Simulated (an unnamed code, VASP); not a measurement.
# ZrV3: VASP beside the unnamed code

```
Zr V
1.0
     4.01397    0.00000    0.00000
     0.00000    4.01397    0.00000
     0.00000    0.00000    4.01397
Zr V
1 3
Direct
  0.00000 0.00000 0.00000
  0.00000 0.50000 0.50000
  0.50000 0.00000 0.50000
  0.50000 0.50000 0.00000
```

Alike in both runs: functional PBE; k mesh 4 × 4 × 4; occupations gaussian, width 0.1 eV; no spin polarisation.

The unnamed code relaxed the structure, and its values are those at the end. VASP's run is a single point on that final structure, the one shown.

```csv
,VASP,unnamed code
version,VASP 6.6.1,unnamed code
potentials or method,"VASP PAW PBE potentials, release 64 (Zr_sv, V_sv)","scalar-relativistic, plane waves, PAW"
plane-wave cutoff (eV),520,420
valence electrons in the cell,51,51
```

```csv
,VASP,unnamed code,unnamed code less VASP
gap on the k mesh at the Fermi level (eV),none,none,-
pressure (GPa),0.1,0.0,-0.12
```

A gap of «none» marks a metal or a gap that the smearing closes. The functional is the same, so the differences come from potentials, cutoffs and numerics.

The k mesh is coarse, so the values compare programs but aren't converged.

Run times:

|  | VASP | unnamed code |
| --- | --- | --- |
| wall time | not given | 10 s |
| run on | 1 core | 1 thread |
| processor | Intel Xeon 6975P-C (Granite Rapids) | Arm Neoverse V1 |
| launch command | `mpirun -np 1 vasp_std > vasp.out` | `dft run input.yaml --threads 1 --pin off --max-ram 2560MiB --backend cpu --events-out ev --progress --plain --runs-dir out` |

Each run was timed once on a host shared with other jobs, which can slow it. The unnamed code's time covers its whole relaxation, of 7 steps. The unnamed code was a development build. These times show the scale of the cost.
